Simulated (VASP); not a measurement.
# F (Fm-3m) in VASP: notebook

Runs on F. Level: PBE. Tasks: single point.

Everything below comes from runs of VASP 6.6.1. Logs are shortened: lines on timing, memory, paths and dates and some standing lists are left out, and cuts for length are marked.

### Step 1. The cell of the first run

It takes space group Fm-3m (No. 225, cubic). Conventional cell: a = 3.444 Å, b = 3.444 Å, c = 3.444 Å, α = 90.00°, β = 90.00°, γ = 90.00°. Within 3.2 Å of F (site symmetry m-3m) lie 12 F at 2.44 Å.

### Step 2. Single point, PBE

INCAR

```
SYSTEM = F
ALGO     = Normal         ! electronic algorithm
EDIFF    = 1E-6           ! SCF threshold, eV
ENCUT    = 600            ! plane-wave cutoff, eV
GGA      = PE             ! functional
GGA_COMPAT= .FALSE.      
ISIF     = 2              ! what is computed and relaxed
ISMEAR   = -1             ! smearing method
LASPH    = .TRUE.         ! aspherical terms in the spheres
LCHARG   = .FALSE.        ! write CHGCAR
LREAL    = .FALSE.        ! projectors in reciprocal space
LWAVE    = .FALSE.        ! write WAVECAR
NBANDS   = 10             ! bands
NELM     = 120            ! most SCF steps
PREC     = Accurate       ! precision mode
SIGMA    = 0.08           ! smearing width, eV
```

KPOINTS

```
k-points
0
G
  18 18 18
  0 0 0
```

POSCAR

```
F
1.0
    0.0000000000      1.7220355371      1.7220355371
    1.7220355371      0.0000000000      1.7220355371
    1.7220355371      1.7220355371      0.0000000000
F
1
Direct
    0.0000000000      0.0000000000      0.0000000000
```

Potentials or basis: VASP PAW PBE potentials, release 64 (F).

Command:

```console
$ cat potpaw_PBE.64/F/POTCAR > POTCAR
$ mpirun -np 1 vasp_std > vasp.out
```

OUTCAR:

```text
SYSTEM = F
   EDIFF = 1E-6
   ENCUT = 600
   GGA = PE
   ISIF = 2
   ISMEAR = -1
   LASPH = .TRUE.
   LREAL = .FALSE.
   NELM = 120
   PREC = Accurate

 ion  position               nearest neighbor table
   1  0.000  0.000  0.000-

  LATTYP: Found a face centered cubic cell.
 ALAT       =     3.4440710742

  Lattice vectors:

 A1 = (   0.0000000000,   1.7220355371,   1.7220355371)
 A2 = (   1.7220355371,   0.0000000000,   1.7220355371)
 A3 = (   1.7220355371,   1.7220355371,   0.0000000000)

Analysis of symmetry for initial positions (statically):
=====================================================================
 Subroutine PRICEL returns:
 Original cell was already a primitive cell.

 Routine SETGRP: Setting up the symmetry group for a
 face centered cubic supercell.

 Subroutine GETGRP returns: Found 48 space group operations
 (whereof 48 operations were pure point group operations)
 out of a pool of 48 trial point group operations.

The static configuration has the point symmetry O_h .

Analysis of symmetry for dynamics (positions and initial velocities):
=====================================================================
 Subroutine PRICEL returns:
 Original cell was already a primitive cell.

 Routine SETGRP: Setting up the symmetry group for a
 face centered cubic supercell.

 Subroutine GETGRP returns: Found 48 space group operations
 (whereof 48 operations were pure point group operations)
 out of a pool of 48 trial point group operations.

The dynamic configuration has the point symmetry O_h .

 Subroutine INISYM returns: Found 48 space group operations
 (whereof 48 operations are pure point group operations),
 and found     1 'primitive' translations

----------------------------------------------------------------------------------------

                                     Primitive cell

  volume of cell :      10.2131

  direct lattice vectors                    reciprocal lattice vectors
     0.000000000  1.722035537  1.722035537    -0.290354054  0.290354054  0.290354054
     1.722035537  0.000000000  1.722035537     0.290354054 -0.290354054  0.290354054
     1.722035537  1.722035537  0.000000000     0.290354054  0.290354054 -0.290354054

  length of vectors
     2.435326011  2.435326011  2.435326011     0.502907974  0.502907974  0.502907974

  position of ions in fractional coordinates (direct lattice)
     0.000000000  0.000000000  0.000000000

  ion indices of the primitive-cell ions
   primitive index   ion index
                 1           1

----------------------------------------------------------------------------------------

 KPOINTS: k-points

Automatic generation of k-mesh.
 Grid dimensions read from file:
 generate k-points for:   18   18   18

 Generating k-lattice:

  Cartesian coordinates                     Fractional coordinates (reciprocal lattice)
    -0.016130781  0.016130781  0.016130781     0.055555556  0.000000000  0.000000000
     0.016130781 -0.016130781  0.016130781     0.000000000  0.055555556  0.000000000
     0.016130781  0.016130781 -0.016130781     0.000000000  0.000000000  0.055555556

  Length of vectors
     0.027939332  0.027939332  0.027939332

  Shift w.r.t. Gamma in fractional coordinates (k-lattice)
     0.000000000  0.000000000  0.000000000

 Subroutine IBZKPT returns following result:
 ===========================================

 Found    195 irreducible k-points:

 Following reciprocal coordinates:
            Coordinates               Weight
  0.000000  0.000000  0.000000      1.000000
  0.055556  0.000000  0.000000      8.000000
  0.111111  0.000000  0.000000      8.000000
  0.166667  0.000000  0.000000      8.000000
  0.222222  0.000000  0.000000      8.000000
  0.277778  0.000000  0.000000      8.000000
[... 16 lines left out ...]
 -0.277778  0.055556  0.000000     24.000000
 -0.222222  0.055556  0.000000     24.000000
 [... further k-points ...]
   k-points           NKPTS =    195   k-points in BZ     NKDIM =    195   number of bands    NBANDS=     10
   number of dos      NEDOS =    301   number of ions     NIONS =      1
   total plane-waves  NPLWV =   8000
   dimension x,y,z NGX =    20 NGY =   20 NGZ =   20
   dimension x,y,z NGXF=    40 NGYF=   40 NGZF=   40
   ions per type =               1
   NGX,Y,Z   is equivalent  to a cutoff of  13.65, 13.65, 13.65 a.u.
   NGXF,Y,Z  is equivalent  to a cutoff of  27.31, 27.31, 27.31 a.u.
 SYSTEM =  F
   PREC   = accura    normal or accurate (medium, high low for compatibility)
   ISTART =      0    job   : 0-new  1-cont  2-samecut
   ICHARG =      2    charge: 1-file 2-atom 10-const
   ISPIN  =      1    spin polarized calculation?
   LNONCOLLINEAR =      F non collinear calculations
   LSORBIT =      F    spin-orbit coupling
   LASPH  =      T    aspherical Exc in radial PAW
   ENCUT  =  600.0 eV  44.10 Ry    6.64 a.u.   4.86  4.86  4.86*2*pi/ulx,y,z
   NELM   =    120;   NELMIN=  2; NELMDL= -5     # of ELM steps
   EDIFF  = 0.1E-05   stopping-criterion for ELM
   LREAL  =      F    real-space projection
   EDIFFG = 0.1E-04   stopping-criterion for IOM
   NSW    =      0    number of steps for IOM
   IBRION =     -1    ionic relax: 0-MD 1-quasi-New 2-CG
   NFREE  =      0    steps in history (QN), initial steepest desc. (CG)
   ISIF   =      2    stress and relaxation
   ISYM   =      2    0-nonsym 1-usesym 2-fastsym
   POTIM  = 0.5000    time-step for ionic-motion
   TEBEG  =    0.0;   TEEND  =   0.0 temperature during run
   PSTRESS=    0.0 pullay stress
   NELECT =       7.0000    total number of electrons
   NUPDOWN=      -1.0000    fix difference up-down
   EMIN   =  10.00;   EMAX   =-10.00  energy-range for DOS
   EFERMI =   0.00;   METHOD = LEGACY
   ISMEAR =    -1;   SIGMA  =   0.08  broadening in eV -4-tet -1-fermi 0-gaus
   EFERMI_NEDOS =   21; number of points for ismear=-14 and -15
   IALGO  =     38    algorithm
   IMIX   =      4    mixing-type and parameters
     AMIX     =   0.40;   BMIX     =  1.00
     AMIX_MAG =   1.60;   BMIX_MAG =  1.00
  volume/ion in A,a.u.               =      10.21        68.92
  Fermi-wavevector in a.u.,A,eV,Ry     =   1.443407  2.727643 28.346692  2.083423
  Thomas-Fermi vector in A             =   2.561818
   LORBIT       =      0    0 simple, 1 ext, 2 COOP (PROOUT), +10 PAW based schemes
   GGA     = PE    functional components
   LHFCALC =     F    Hartree Fock is set to
   AEXX    =    0.0000 exact exchange contribution
   IVDW    =     0    specifies the selected vdW correction
   LEPSILON=     F    determine dielectric tensor
   LRPA    =     F    only Hartree local field effects (RPA)
 non-spin polarized calculation
  energy-cutoff  :      600.00
  volume of cell :       10.21
 maximum number of plane-waves:       349
   NGX =  9   NGY =  9   NGZ =  9

 number of electron       7.0000001 magnetization

 Free energy of the ion-electron system (eV)
  ---------------------------------------------------
  ext. energy  EPLUGINS =         0.00000000
  ---------------------------------------------------
  free energy    TOTEN  =        -0.79721206 eV

  energy without entropy =       -0.74035625  energy(sigma->0) =       -0.76878416

 E-fermi :  -3.5959     XC(G=0): -10.2544

 val. band max:       -3.6033866403   @ k =  -0.2778   0.2778   0.0000
 cond. band min:      -3.5950779142   @ k =  -0.3333   0.2222   0.0000
 fundamental gap:      0.0083087261
 Fermi energy:        -3.5959252172

 k-point     1 :       0.0000    0.0000    0.0000
  band No.  band energies     occupation
      1     -25.1912      2.00000
      2      -3.0721      0.00286
      3      -3.0721      0.00286
      4      -3.0721      0.00286
      5      10.1072      0.00000
      6      31.4855      0.00000
      7      31.4855      0.00000
      8      31.4855      0.00000
      9      35.4143      0.00000
     10      41.5843      0.00000

 k-point     2 :       0.0556    0.0000    0.0000
  band No.  band energies     occupation
      1     -25.1505      2.00000
      2      -3.2235      0.01884
      3      -3.0847      0.00335
      4      -3.0847      0.00335
      5      10.2801      0.00000
      6      30.2927      0.00000
      7      31.5431      0.00000
      8      31.5431      0.00000
      9      36.5820      0.00000
     10      39.8029      0.00000

 k-point     3 :       0.1111    0.0000    0.0000
  band No.  band energies     occupation
      1     -25.0316      2.00000
      2      -3.6467      1.30692
      3      -3.1207      0.00525
      4      -3.1207      0.00525
      5      10.7690      0.00000
      6      28.2682      0.00000
      7      31.6603      0.00000
      8      31.6603      0.00000
      9      37.6065      0.00000
     10      38.3818      0.00000

 k-point     4 :       0.1667    0.0000    0.0000
  band No.  band energies     occupation
      1     -24.8443      2.00000
      2      -4.2654      1.99954
      3      -3.1751      0.01034
      4      -3.1751      0.01034
      5      11.5015      0.00000
      6      26.2587      0.00000
      7      31.6692      0.00000
      8      31.6692      0.00000
      9      36.7943      0.00000
     10      37.5654      0.00000
[... 222 lines left out ...]
 k-point    22 :      -0.3333    0.0556    0.0000
  band No.  band energies     occupation
      1     -23.9701      2.00000
      2      -6.5746      2.00000
      3      -3.5363      0.64366
      4      -3.3614      0.10118
      5      14.8157      0.00000
      6      20.8556      0.00000
      7      28.8891      0.00000
      8      30.3057      0.00000
      9      35.5187      0.00000
     10      38.7540      0.00000

 k-point    23 :      -0.2778    0.0556    0.0000
  band No.  band energies     occupation
      1     -24.2224      2.00000
      2      -5.9526      2.00000
      3      -3.4797      0.37906
      4      -3.2898      0.04261
      5      13.8079      0.00000
      6      22.2599      0.00000
      7      29.3615      0.00000
      8      30.9639      0.00000
      9      35.9736      0.00000
     10      37.2856      0.00000

 k-point    24 :      -0.2222    0.0556    0.0000
  band No.  band energies     occupation
      1     -24.4888      2.00000
      2      -5.2474      2.00000
      3      -3.4058      0.16998
      4      -3.2178      0.01757
      5      12.8220      0.00000
      6      23.8276      0.00000
      7      29.9257      0.00000
      8      31.6855      0.00000
      9      36.1895      0.00000
     10      36.5248      0.00000

 [... further k-points ...]

------------------------ aborting loop because EDIFF is reached ----------------------------------------

  FORCE on cell =-STRESS in cart. coord.  units (eV):
  Direction    XX          YY          ZZ          XY          YZ          ZX
  --------------------------------------------------------------------------------------
  -------------------------------------------------------------------------------------
  Total       -0.0360328     -0.0360328     -0.0360328      0.0000000      0.0000000      0.0000000
  in kB       -5.6526591     -5.6526591     -5.6526591      0.0000000      0.0000000      0.0000000
  external PRESSURE =      -5.6526591 kB  Pullay stress =       0.0000000 kB

 VOLUME and BASIS-vectors are now :
 -----------------------------------------------------------------------------
  energy-cutoff  :      600.00
  volume of cell :       10.21
      direct lattice vectors                 reciprocal lattice vectors
     0.000000000  1.722035537  1.722035537    -0.290354054  0.290354054  0.290354054
     1.722035537  0.000000000  1.722035537     0.290354054 -0.290354054  0.290354054
     1.722035537  1.722035537  0.000000000     0.290354054  0.290354054 -0.290354054

 POSITION                                       TOTAL-FORCE (eV/Angst)
 -----------------------------------------------------------------------------------
      0.00000      0.00000      0.00000        -0.000000      0.000000     -0.000000
 -----------------------------------------------------------------------------------
    total drift:                                0.000000      0.000000      0.000000

  FREE ENERGIE OF THE ION-ELECTRON SYSTEM (eV)
  ---------------------------------------------------
  free  energy   TOTEN  =        -0.7972120606 eV

  energy  without entropy=       -0.7403562543  energy(sigma->0) =       -0.76878416
```

It took 12 s on 1 thread of Intel Xeon 8481C, shared host; peak memory 0.13 GiB.

What came out:

- Free energy: -0.7972 eV
- Pressure: -0.6 GPa
- Band gap on the k mesh: zero (an odd number of electrons rules out a gap without spin polarisation)

Caveat: the nearest neighbours stand farther apart than a usual bond; an odd number of electrons without spin polarisation forces a metal; a magnetic or distorted state may lie lower.

[end of part 1 of 2]

The gap in the log of VASP goes by the Fermi energy; the results here count the filled bands.